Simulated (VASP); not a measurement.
Wanted: the native input for a VASP 6.6.1 run.

```
Task                   : single point
Functional             : PBE
Potentials or basis    : VASP PAW PBE potentials, release 64 (Sc_sv, B, Sb_d_GW, P)
Cutoff                 : 560 eV
k mesh                 : 10 × 8 × 6
Occupations            : gaussian, width 0.1 eV
Spin                   : no spin polarisation
Dipole correction      : no
Further INCAR settings : ALGO = Normal; EDIFF = 1e-06; NBANDS = 31
```

The structure of ScBSbP3 lies in POSCAR:

```
ScBSbP3
1.0
    4.2141534302      0.0000000000      0.0000000000
    0.0000000000      3.5269535664      0.0000000000
    0.0000000000      0.0000000000      8.6572222079
Sc B Sb P
1 1 1 3
Direct
    0.0000000000      0.0000000000      0.0000000000
    0.0000000000      0.0000000000      0.5000000000
    0.5000000000      0.0000000000      0.5000000000
    0.5000000000      0.5000000000      0.7385867402
    0.5000000000      0.5000000000      0.2614132598
    0.5000000000      0.5000000000      0.0000000000
```

The cell was generated, and may not be a known phase.

These files were run (other wordings do the same):

INCAR

```
SYSTEM = ScBSbP3
  ALGO = Normal
  EDIFF = 1E-6
  ENCUT = 560
  GGA = PE
  GGA_COMPAT = .FALSE.
  ISIF = 2
  ISMEAR = 0
  LASPH = .TRUE.
  LCHARG = .FALSE.
  LREAL = .FALSE.
  LWAVE = .FALSE.
  NBANDS = 31
  NELM = 120
  PREC = Accurate
  SIGMA = 0.1
```

KPOINTS

```
k-points
0
G
  10 8 6
  0 0 0
```

Potentials or basis: VASP PAW PBE potentials, release 64 (Sc_sv, B, Sb_d_GW, P).

Command:

```bash
$ cat potpaw_PBE.64/Sc_sv/POTCAR potpaw_PBE.64/B/POTCAR potpaw_PBE.64/Sb_d_GW/POTCAR potpaw_PBE.64/P/POTCAR > POTCAR
$ mpirun -np 1 vasp_std > vasp.out
```

Results of the run:

- Pressure: 0.0 GPa
- Largest force: 0.023 eV/Å
- Band gap on the k mesh: zero (bands 22 and 23 overlap by 1.40 eV)

Caveat: spin-orbit coupling is left out, which moves the levels of the heavy elements.

Run time: 9.5 min on 1 thread of Intel(R) Xeon(R) 6975P-C (Granite Rapids) (shared host), peak memory 0.71 GiB.
